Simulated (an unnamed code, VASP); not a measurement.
**One calculation of In2Au, two programs**

The input INCAR:

```
PREC = Accurate
ENCUT = 520
EDIFF = 1E-6
ISMEAR = -1
SIGMA = 0.05
LREAL = False
LASPH = True
NELM = 80
ALGO = Normal
ISIF = 2
LWAVE = False
LCHARG = True
LELF = True
LVHAR = True
NBANDS = 26
```

KPOINTS

```
regular mesh
0
Gamma
  10 10 10
```

POSCAR

```
In2Au
1.0
    0.0000000000      3.2510000000      3.1859800000
    3.2510000000      0.0000000000      3.1859800000
    3.2510000000      3.2510000000      0.0000000000
In Au
2 1
Direct
    0.2500000000      0.2500000000      0.2500000000
    0.7500000000      0.7500000000      0.7500000000
    0.0000000000      0.0000000000      0.0000000000
```

Input for the unnamed code:

```yaml
crystal:
  lattice:
    - [0.0, 3.251, 3.18598]
    - [3.251, 0.0, 3.18598]
    - [3.251, 3.251, 0.0]
  atoms:
    - { symbol: In, position: [0.25, 0.25, 0.25] }
    - { symbol: In, position: [0.75, 0.75, 0.75] }
    - { symbol: Au, position: [0.0, 0.0, 0.0] }
kpoints:
  mp_grid: { grid: [10, 10, 10] }
  band_path:
    path:
      - [0.0, 0.0, 0.0]
      - [0.0, 0.5, 0.5]
      - [0.25, 0.75, 0.5]
      - [0.0, 0.5, 0.0]
      - [0.0, 0.0, 0.0]
      - [0.5, 0.5, 0.0]
      - [0.3801541025, 0.6198458975, 0.0]
      - [-0.3801541025, 0.3801541025, 0.0]
      - [0.0, 0.0, 0.0]
    npoints: 5
scf:
  occupations: { method: fermi_dirac, width: 0.05 }
hamiltonian:
  xc: lda
  pseudopotentials: { kind: all_electron, lapw: { basis_error: 0.0005 } }
output:
  forces: true
  stress: true
  eigenvalues: true
```

Change from the starting cell: zz strain of -2 %.

Alike in both runs: task single point; functional LDA; k mesh 10 × 10 × 10; occupations fermi-dirac, width 0.05 eV; no spin polarisation.

```csv
,VASP,unnamed code
version,VASP 6.6.1,unnamed code
potentials or method,"VASP PAW LDA potentials, release 64 (In_d, Au), cutoff 520 eV","all-electron LAPW, scalar-relativistic"
```

```tsv
	VASP	unnamed code	unnamed code less VASP
pressure (GPa)	0.3	0.2	-0.13
traceless stress, the component that is largest in VASP (GPa)	0.53	0.52	-0.015
```

LDA's correlation is that of Perdew and Zunger in VASP and of Perdew and Wang (1992) in the unnamed code. The unnamed code ran all-electron here, and VASP with PAW potentials.

Neither program's run includes spin-orbit coupling.

Run times:

- unnamed code: 129 s of wall time on 1 thread of an Arm Neoverse V1, started by `dft run input.yaml --threads 1 --pin off --max-ram 4096MiB --backend cpu --events-out ev --progress --plain --runs-dir out`.

Each time is that of a single run on a shared host, so it is rough. A run may also have computed things that aren't shown. The unnamed code was a development build. These times show the scale of the cost.
